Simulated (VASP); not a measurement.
Input of a VASP 6.6.1 run:

INCAR

```
SYSTEM = MgMoH4
ALGO     = Normal         ! electronic algorithm
EDIFF    = 1E-6           ! SCF threshold, eV
EDIFFG   = -0.01          ! ionic threshold
ENCUT    = 600            ! plane-wave cutoff, eV
GGA      = PE             ! functional
IBRION   = 2              ! ionic algorithm
ISIF     = 4              ! what is computed and relaxed
ISMEAR   = 0              ! smearing method
LASPH    = .TRUE.         ! aspherical terms in the spheres
LCHARG   = .FALSE.        ! write CHGCAR
LREAL    = .FALSE.        ! projectors in reciprocal space
LWAVE    = .FALSE.        ! write WAVECAR
NELM     = 80             ! most SCF steps
NSW      = 50             ! ionic steps
PREC     = Accurate       ! precision mode
SIGMA    = 0.1            ! smearing width, eV
```

File KPOINTS:

```
k-points
0
G
  12 12 8
  0 0 0
```

Contents of POSCAR:

```
MgMoH4
1.0
    3.1474105522      0.0000000000      0.0000000000
    0.0000000000      3.1474105522      0.0000000000
    0.0000000000      0.0000000000      4.4985047801
Mg H Mo
1 4 1
Direct
    0.5000000000      0.5000000000      0.5000000000
    0.5000000000      0.0000000000      0.2250372449
    0.0000000000      0.5000000000      0.7749627551
    0.5000000000      0.0000000000      0.7749627551
    0.0000000000      0.5000000000      0.2250372449
    0.0000000000      0.0000000000      0.0000000000
```

Potentials or basis: VASP PAW PBE potentials, release 64 (Mg, H, Mo_sv).

Launch:

```console
$ cat potpaw_PBE.64/Mg/POTCAR potpaw_PBE.64/H/POTCAR potpaw_PBE.64/Mo_sv/POTCAR > POTCAR
$ mpirun -np 1 vasp_std > vasp.out
```

Question: What does it give for the band gap on the k mesh?

Answer: Zero (bands 10 and 11 overlap by 0.78 eV).

Final structure:
```
Mg H Mo
1.0
     3.15114    0.00000    0.00000
     0.00000    3.15114    0.00000
     0.00000    0.00000    4.48787
Mg H Mo
1 4 1
Cartesian
  1.5756 1.5756 2.2439
  1.5756 0.0000 1.0214
  0.0000 1.5756 3.4665
  1.5756 0.0000 3.4665
  0.0000 1.5756 1.0214
  0.0000 0.0000 0.0000
```

Time and hardware: the PBE cell relaxation behind this (6 atoms in its input) took 1.8 min on one MPI rank of Intel Xeon Platinum 8488C (Sapphire Rapids). The host was shared, so the time is rough.
